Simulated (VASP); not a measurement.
Wanted: the native input for a VASP 6.6.1 run.

| Item | Value |
| --- | --- |
| Task | single point |
| Functional | r2SCAN |
| Potentials or basis | VASP PAW PBE potentials, release 64 (Cd, F, Cl) |
| Cutoff | 520 eV |
| k mesh | 12 × 12 × 1 |
| Occupations | gaussian, width 0.01 eV |
| Spin | no spin polarisation |
| Dipole correction | yes |
| Further INCAR settings | ALGO = Normal; EDIFF = 1e-07; NBANDS = 20 |

CdClF, a slab with vacuum:

```xyz
3
Lattice="3.6618 0.0000 0.0000 -1.8309 3.1712 0.0000 0.0000 0.0000 28.9016" Properties=species:S:1:pos:R:3 pbc="T T T"
Cd    0.0000    0.0000    9.1956
F     0.0000    2.1142   10.1176
Cl    1.8309    1.0571    7.6867
```

The input as run:

POSCAR

```
CdClF
1.0
    3.6618280218      0.0000000000      0.0000000000
   -1.8309140109      3.1712360912      0.0000000000
    0.0000000000      0.0000000000     28.9016170456
Cd F Cl
1 1 1
Direct
    0.0000000000      0.0000000000      0.3181696849
    0.3333333333      0.6666666667      0.3500716307
    0.6666666667      0.3333333333      0.2659624681
```

INCAR.step1

```
SYSTEM = CdClF
PREC = Accurate ; ENCUT = 520
ISMEAR = 0 ; SIGMA = 0.01
LREAL = .False. ; LASPH = .True.
NELM = 80 ; LDIPOL = .True.
IDIPOL = 3 ; DIPOL = 0.5 0.5 0.311
NBANDS = 20 ; GGA = PE
ALGO = Normal ; EDIFF = 1E-4
LWAVE = .True. ; LCHARG = .False.
```

INCAR.step2

```
SYSTEM = CdClF
PREC = Accurate ; ENCUT = 520
EDIFF = 1E-7 ; ISMEAR = 0
SIGMA = 0.01 ; LREAL = .False.
LASPH = .True. ; NELM = 80
ALGO = Normal ; ISIF = 2
LWAVE = .False. ; LCHARG = .True.
LDIPOL = .True. ; IDIPOL = 3
DIPOL = 0.5 0.5 0.311 ; METAGGA = R2SCAN
LMIXTAU = .True. ; LELF = .True.
LVHAR = .True. ; LVACPOTAV = .True.
NBANDS = 20 ; ISTART = 1
```

KPOINTS

```
regular mesh
0
Gamma
  12 12 1
  0 0 0
```

Potentials or basis: VASP PAW PBE potentials, release 64 (Cd, F, Cl).

Run with:

```bash
$ cat potpaw_PBE.64/Cd/POTCAR potpaw_PBE.64/F/POTCAR potpaw_PBE.64/Cl/POTCAR > POTCAR
$ cp INCAR.step1 INCAR
$ mpirun -np 1 vasp_std > vasp.out
$ cp INCAR.step2 INCAR
$ mpirun -np 1 vasp_std > vasp.out
```

It gave:

```json
{
  "Largest force": "0.065 eV/Å",
  "Band gap on the k mesh": "3.75 eV",
  "Ionisation potential of the upper face": "7.55 eV"
}
```

Caveat: the PAW data sets were made with another functional, which shifts forces and pressure a little.

Wall time 16 min on 1 thread of Intel(R) Xeon(R) Platinum 8259CL CPU @ 2.50GHz (Skylake/Cascade Lake) (shared host), peak memory 0.53 GiB.
